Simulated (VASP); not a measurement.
# TmTa3 (P1) in VASP: notebook

Runs on TmTa3. Level: PBE. Tasks: single point.

Program: VASP 6.6.1. These are calculated values, not measurements. Logs are shortened: lines on timing, memory, paths and dates and some standing lists are left out, and cuts for length are marked.

**1. The cell of the first run**

The typed cell holds 4 atoms: a = 4.465 Å, b = 4.319 Å, c = 4.385 Å, α = 89.20°, β = 89.52°, γ = 90.01°.

**2. Single point, PBE, collinear spin, ferromagnetic start**

INCAR

```
SYSTEM = TmTa3
ALGO = Normal
EDIFF = 1E-6
ENCUT = 600
GGA = PE
GGA_COMPAT = .FALSE.
ISIF = 2
ISMEAR = -1
ISPIN = 2
LASPH = .TRUE.
LCHARG = .FALSE.
LMAXMIX = 6
LORBIT = 11
LREAL = .FALSE.
LWAVE = .FALSE.
MAGMOM = 1 0 0 0
NBANDS = 40
NELM = 200
PREC = Accurate
SIGMA = 0.15
```

KPOINTS

```
Automatic mesh
0
Gamma
  2 2 2
  0.5 0.5 0.5
```

POSCAR

```
TmTa3
1.0
    4.4652390000     -0.0005400000      0.0185990000
   -0.0005400000      4.3186720000      0.0302540000
    0.0185990000      0.0302540000      4.3846970000
Tm Ta
1 3
Direct
    0.3803660000      0.8941640000      0.2198700000
    0.3597060000      1.4496090000      0.7235310000
    0.7322160000      0.8968750000      0.6877170000
    0.8285660000      1.4144640000      0.2070600000
```

Potentials or basis: VASP PAW PBE potentials, release 64 (Tm, Ta_pv).

The run is started by

```
cat potpaw_PBE.64/Tm/POTCAR potpaw_PBE.64/Ta_pv/POTCAR > POTCAR
mpirun -np 1 vasp_std > vasp.out
```

OUTCAR:

```text
SYSTEM = TmTa3
   EDIFF = 1E-6
   ENCUT = 600
   GGA = PE
   ISIF = 2
   ISMEAR = -1
   ISPIN = 2
   LASPH = .TRUE.
   LORBIT = 11
   LREAL = .FALSE.
   NELM = 200
   PREC = Accurate

 ion  position               nearest neighbor table
   1  0.380  0.894  0.220-   3 2.59   3 2.80   4 2.88   2 2.91   2 2.92   4 3.01   2 3.22   4 3.22
                             2 3.28   4 3.34   3 3.53
   2  0.360  0.450  0.724-   3 2.55   1 2.91   3 2.92   1 2.92   4 2.99   4 3.08   4 3.17   1 3.22
                             1 3.28   4 3.30   3 3.41
   3  0.732  0.897  0.688-   2 2.55   1 2.59   1 2.80   2 2.92   4 3.01   4 3.08   4 3.10   4 3.24
                             2 3.41   1 3.53
   4  0.829  0.414  0.207-   1 2.88   2 2.99   1 3.01   3 3.01   2 3.08   3 3.08   3 3.10   2 3.17
                             1 3.22   3 3.24   2 3.30   1 3.34

  LATTYP: Found a triclinic cell.
 ALAT       =     6.1116339128
 B/A-ratio  =     0.7066486744
 C/A-ratio  =     0.7306193125
 COS(alpha) =     0.0002167859
 COS(beta)  =     0.0061840731
 COS(gamma) =     0.6966731572

  Lattice vectors:

 A1 = (   0.0191390000,  -4.2884180000,   4.3544430000)
 A2 = (   0.0005400000,  -4.3186720000,  -0.0302540000)
 A3 = (   4.4652390000,  -0.0005400000,   0.0185990000)

Analysis of symmetry for initial positions (statically):
=====================================================================
 Subroutine PRICEL returns:
 Original cell was already a primitive cell.

 Routine SETGRP: Setting up the symmetry group for a
 triclinic supercell.

 Subroutine GETGRP returns: Found  1 space group operations
 (whereof  1 operations were pure point group operations)
 out of a pool of  2 trial point group operations.

The static configuration has the point symmetry C_1 .

Analysis of symmetry for dynamics (positions and initial velocities):
=====================================================================
 Subroutine PRICEL returns:
 Original cell was already a primitive cell.

 Routine SETGRP: Setting up the symmetry group for a
 triclinic supercell.

 Subroutine GETGRP returns: Found  1 space group operations
 (whereof  1 operations were pure point group operations)
 out of a pool of  2 trial point group operations.

The dynamic configuration has the point symmetry C_1 .

Analysis of structural, dynamic, and magnetic symmetry:
=====================================================================
 Subroutine PRICEL returns:
 Original cell was already a primitive cell.

 Routine SETGRP: Setting up the symmetry group for a
 triclinic supercell.

 Subroutine GETGRP returns: Found  1 space group operations
 (whereof  1 operations were pure point group operations)
 out of a pool of  2 trial point group operations.

The overall configuration has the point symmetry C_1 .

 Subroutine INISYM returns: Found  1 space group operations
 (whereof  1 operations are pure point group operations),
 and found     1 'primitive' translations

----------------------------------------------------------------------------------------

                                     Primitive cell

  volume of cell :      84.5485

  direct lattice vectors                    reciprocal lattice vectors
     4.465239000 -0.000540000  0.018599000     0.223956140  0.000034660 -0.000950216
    -0.000540000  4.318672000  0.030254000     0.000034660  0.231563861 -0.001597916
     0.018599000  0.030254000  4.384697000    -0.000950216 -0.001597916  0.228080986

  length of vectors
     4.465277768  4.318778003  4.384840819     0.223958159  0.231569377  0.228088563

  position of ions in fractional coordinates (direct lattice)
     0.380366000  0.894164000  0.219870000
     0.359706000  0.449609000  0.723531000
     0.732216000  0.896875000  0.687717000
     0.828566000  0.414464000  0.207060000

  ion indices of the primitive-cell ions
   primitive index   ion index
                 1           1
                 2           2
                 3           3
                 4           4

----------------------------------------------------------------------------------------

 KPOINTS: Automatic mesh

Automatic generation of k-mesh.
 Grid dimensions read from file:
 generate k-points for:    2    2    2

 Generating k-lattice:

  Cartesian coordinates                     Fractional coordinates (reciprocal lattice)
     0.111978070  0.000017330 -0.000475108     0.500000000  0.000000000  0.000000000
     0.000017330  0.115781930 -0.000798958     0.000000000  0.500000000 -0.000000000
    -0.000475108 -0.000798958  0.114040493     0.000000000 -0.000000000  0.500000000

  Length of vectors
     0.111979079  0.115784688  0.114044281

  Shift w.r.t. Gamma in fractional coordinates (k-lattice)
     0.500000000  0.500000000  0.500000000

 Subroutine IBZKPT returns following result:
 ===========================================

 Found      4 irreducible k-points:

 Following reciprocal coordinates:
            Coordinates               Weight
  0.250000  0.250000  0.250000      2.000000
 -0.250000  0.250000  0.250000      2.000000
  0.250000 -0.250000  0.250000      2.000000
 -0.250000 -0.250000  0.250000      2.000000
   k-points           NKPTS =      4   k-points in BZ     NKDIM =      4   number of bands    NBANDS=     40
   number of dos      NEDOS =    301   number of ions     NIONS =      4
   total plane-waves  NPLWV =  46656
   dimension x,y,z NGX =    36 NGY =   36 NGZ =   36
   dimension x,y,z NGXF=    72 NGYF=   72 NGZF=   72
   ions per type =               1   3
   NGX,Y,Z   is equivalent  to a cutoff of  13.40, 13.86, 13.65 a.u.
   NGXF,Y,Z  is equivalent  to a cutoff of  26.81, 27.72, 27.30 a.u.
 SYSTEM =  TmTa3
   PREC   = accura    normal or accurate (medium, high low for compatibility)
   ISTART =      0    job   : 0-new  1-cont  2-samecut
   ICHARG =      2    charge: 1-file 2-atom 10-const
   ISPIN  =      2    spin polarized calculation?
   LNONCOLLINEAR =      F non collinear calculations
   LSORBIT =      F    spin-orbit coupling
   LASPH  =      T    aspherical Exc in radial PAW
   ENCUT  =  600.0 eV  44.10 Ry    6.64 a.u.   8.92  8.63  8.76*2*pi/ulx,y,z
   NELM   =    200;   NELMIN=  2; NELMDL= -5     # of ELM steps
   EDIFF  = 0.1E-05   stopping-criterion for ELM
   LREAL  =      F    real-space projection
   EDIFFG = 0.1E-04   stopping-criterion for IOM
   NSW    =      0    number of steps for IOM
   IBRION =     -1    ionic relax: 0-MD 1-quasi-New 2-CG
   NFREE  =      0    steps in history (QN), initial steepest desc. (CG)
   ISIF   =      2    stress and relaxation
   ISYM   =      2    0-nonsym 1-usesym 2-fastsym
   POTIM  = 0.5000    time-step for ionic-motion
   TEBEG  =    0.0;   TEEND  =   0.0 temperature during run
   PSTRESS=    0.0 pullay stress
   NELECT =      56.0000    total number of electrons
   NUPDOWN=      -1.0000    fix difference up-down
   EMIN   =  10.00;   EMAX   =-10.00  energy-range for DOS
   EFERMI =   0.00;   METHOD = LEGACY
   ISMEAR =    -1;   SIGMA  =   0.15  broadening in eV -4-tet -1-fermi 0-gaus
   EFERMI_NEDOS =   21; number of points for ismear=-14 and -15
   IALGO  =     38    algorithm
   IMIX   =      4    mixing-type and parameters
     AMIX     =   0.40;   BMIX     =  1.00
     AMIX_MAG =   1.60;   BMIX_MAG =  1.00
  volume/ion in A,a.u.               =      21.14       142.64
  Fermi-wavevector in a.u.,A,eV,Ry     =   1.427038  2.696711 27.707416  2.036438
  Thomas-Fermi vector in A             =   2.547251
   LORBIT       =     11    0 simple, 1 ext, 2 COOP (PROOUT), +10 PAW based schemes
   GGA     = PE    functional components
   LHFCALC =     F    Hartree Fock is set to
   AEXX    =    0.0000 exact exchange contribution
   IVDW    =     0    specifies the selected vdW correction
   LEPSILON=     F    determine dielectric tensor
   LRPA    =     F    only Hartree local field effects (RPA)
 spin polarized calculation
  energy-cutoff  :      600.00
  volume of cell :       84.55
 maximum number of plane-waves:      2824
   NGX = 17   NGY = 17   NGZ = 17

 number of electron      55.9999997 magnetization       0.3891824

 number of electron      55.9999997 magnetization      -1.3886335

 Free energy of the ion-electron system (eV)
  ---------------------------------------------------
  ext. energy  EPLUGINS =         0.00000000
  ---------------------------------------------------
  free energy    TOTEN  =       -36.63210592 eV

  energy without entropy =      -36.01761611  energy(sigma->0) =      -36.32486102

 E-fermi :   4.2906     XC(G=0): -11.8046

 val. band max:        4.1994358576   @ k =   0.2500  -0.2500   0.2500
 cond. band min:       4.2920574377   @ k =   0.2500   0.2500   0.2500
 fundamental gap:      0.0926215801
 Fermi energy:         4.2905763313

 spin component 1

 k-point     1 :       0.2500    0.2500    0.2500
  band No.  band energies     occupation
      1     -45.0848      1.00000
      2     -30.4087      1.00000
      3     -30.2624      1.00000
      4     -30.2009      1.00000
      5     -30.1463      1.00000
      6     -29.9386      1.00000
[... 32 lines left out ...]
     39       9.6968      0.00000
     40      10.3680      0.00000

 k-point     2 :      -0.2500    0.2500    0.2500
  band No.  band energies     occupation
      1     -45.0848      1.00000
      2     -30.4307      1.00000
      3     -30.2429      1.00000
      4     -30.2018      1.00000
      5     -30.1523      1.00000
      6     -29.9170      1.00000
[... 32 lines left out ...]
     39       9.4206      0.00000
     40      10.0900      0.00000

 k-point     3 :       0.2500   -0.2500    0.2500
  band No.  band energies     occupation
      1     -45.0848      1.00000
      2     -30.4347      1.00000
      3     -30.2315      1.00000
      4     -30.1935      1.00000
      5     -30.1389      1.00000
      6     -29.9721      1.00000
[... 32 lines left out ...]
     39       9.6083      0.00000
     40      10.0153      0.00000

 k-point     4 :      -0.2500   -0.2500    0.2500
  band No.  band energies     occupation
      1     -45.0848      1.00000
      2     -30.3941      1.00000
      3     -30.2575      1.00000
      4     -30.2002      1.00000
      5     -30.1212      1.00000
      6     -30.0091      1.00000
[... 32 lines left out ...]
     39       9.4742      0.00000
     40      10.4310      0.00000
 Fermi energy:         4.2905763313

 spin component 2

 k-point     1 :       0.2500    0.2500    0.2500
  band No.  band energies     occupation
      1     -45.6580      1.00000
      2     -30.4252      1.00000
      3     -30.2610      1.00000
      4     -30.2004      1.00000
      5     -30.1466      1.00000
      6     -29.9489      1.00000
[... 32 lines left out ...]
     39       9.6542      0.00000
     40      10.3246      0.00000

 k-point     2 :      -0.2500    0.2500    0.2500
  band No.  band energies     occupation
      1     -45.6580      1.00000
      2     -30.4473      1.00000
      3     -30.2424      1.00000
      4     -30.1958      1.00000
      5     -30.1537      1.00000
      6     -29.9305      1.00000
[... 32 lines left out ...]
     39       9.3943      0.00000
     40      10.0582      0.00000

 k-point     3 :       0.2500   -0.2500    0.2500
  band No.  band energies     occupation
      1     -45.6580      1.00000
      2     -30.4504      1.00000
      3     -30.2290      1.00000
      4     -30.1922      1.00000
      5     -30.1433      1.00000
      6     -29.9724      1.00000
[... 32 lines left out ...]
     39       9.5793      0.00000
     40       9.9800      0.00000

 k-point     4 :      -0.2500   -0.2500    0.2500
  band No.  band energies     occupation
      1     -45.6580      1.00000
      2     -30.4098      1.00000
      3     -30.2553      1.00000
      4     -30.2018      1.00000
      5     -30.1214      1.00000
      6     -30.0145      1.00000
[... 32 lines left out ...]
     39       9.4294      0.00000
     40      10.3924      0.00000

------------------------ aborting loop because EDIFF is reached ----------------------------------------

  FORCE on cell =-STRESS in cart. coord.  units (eV):
  Direction    XX          YY          ZZ          XY          YZ          ZX
  --------------------------------------------------------------------------------------
  -------------------------------------------------------------------------------------
  Total        4.3784212      1.4616859      0.7262942      1.5896869     -0.4306528      0.5618405
  in kB       82.9702276     27.6986622     13.7631340     30.1242573     -8.1607857     10.6467669
  external PRESSURE =      41.4773413 kB  Pullay stress =       0.0000000 kB

 VOLUME and BASIS-vectors are now :
 -----------------------------------------------------------------------------
  energy-cutoff  :      600.00
  volume of cell :       84.55
      direct lattice vectors                 reciprocal lattice vectors
     4.465239000 -0.000540000  0.018599000     0.223956140  0.000034660 -0.000950216
    -0.000540000  4.318672000  0.030254000     0.000034660  0.231563861 -0.001597916
     0.018599000  0.030254000  4.384697000    -0.000950216 -0.001597916  0.228080986

 POSITION                                       TOTAL-FORCE (eV/Angst)
 -----------------------------------------------------------------------------------
      1.70203      3.86805      0.99819        -3.103738      1.486781     -0.833371
      1.61939      1.96341      3.19276        -2.161591     -2.470698      0.119467
      3.28183      3.89372      3.05618         4.873352      1.452684      0.770403
      3.70337      1.79575      0.93585         0.391978     -0.468767     -0.056499
 -----------------------------------------------------------------------------------
    total drift:                                0.000261     -0.000630     -0.000127

  FREE ENERGIE OF THE ION-ELECTRON SYSTEM (eV)
  ---------------------------------------------------
  free  energy   TOTEN  =       -36.6321059179 eV

  energy  without entropy=      -36.0176161133  energy(sigma->0) =      -36.32486102

 total charge

# of ion       s       p       d       f       tot
--------------------------------------------------
    1        2.226   6.083   0.739  12.378  21.426
    2        0.398   6.114   2.367   0.000   8.878
    3        0.410   6.120   2.414   0.000   8.944
    4        0.381   6.097   2.247   0.000   8.725
--------------------------------------------------
tot          3.416  24.413   7.766  12.378  47.973

 magnetization (x)

# of ion       s       p       d       f       tot
--------------------------------------------------
    1       -0.003   0.015  -0.008  -1.331  -1.328
    2       -0.001   0.001  -0.041   0.000  -0.041
    3        0.000  -0.001  -0.006   0.000  -0.006
    4        0.001   0.000   0.005   0.000   0.007
--------------------------------------------------
tot         -0.003   0.015  -0.050  -1.331  -1.368
```

Run time: 7.4 min. Hardware: 1 thread of Intel Xeon 8259CL, shared host; peak memory 0.27 GiB.

What came out:

```yaml
Free_energy: -36.6321 eV
Pressure: 4.1 GPa
Largest_force: 5.143 eV/Å
Net_moment: -1.39 μB per cell
Site_moments: Tm -1.33; Ta -0.04, -0.01, +0.01 μB
Valence_electrons_inside_the_program's_atomic_spheres: Tm 21.43; Ta 8.88, 8.94, 8.72
```

Forces in eV/Å, atoms in the order of the input:
```
Tm  -3.104  1.487 -0.833
Ta  -2.162 -2.471  0.119
Ta   4.873  1.453  0.770
Ta   0.392 -0.469 -0.056
```

Stress tensor (GPa, compression positive):
```
 8.30  3.01  1.06
 3.01  2.77 -0.82
 1.06 -0.82  1.38
```

Caveat: the k points lie up to 0.73 Å⁻¹ apart; the magnetic or orbital state may not be the lowest; spin-orbit coupling is left out, which moves the levels of the heavy elements; without U or exact exchange the f levels are misplaced, which can close gaps and shift moments and volumes; forces of over 1 eV/Å act on the atoms, so gaps and moduli don't describe the material at rest. The state reached can hang on the start; a lower one may exist.

(Part 1 of 2 ends here.)
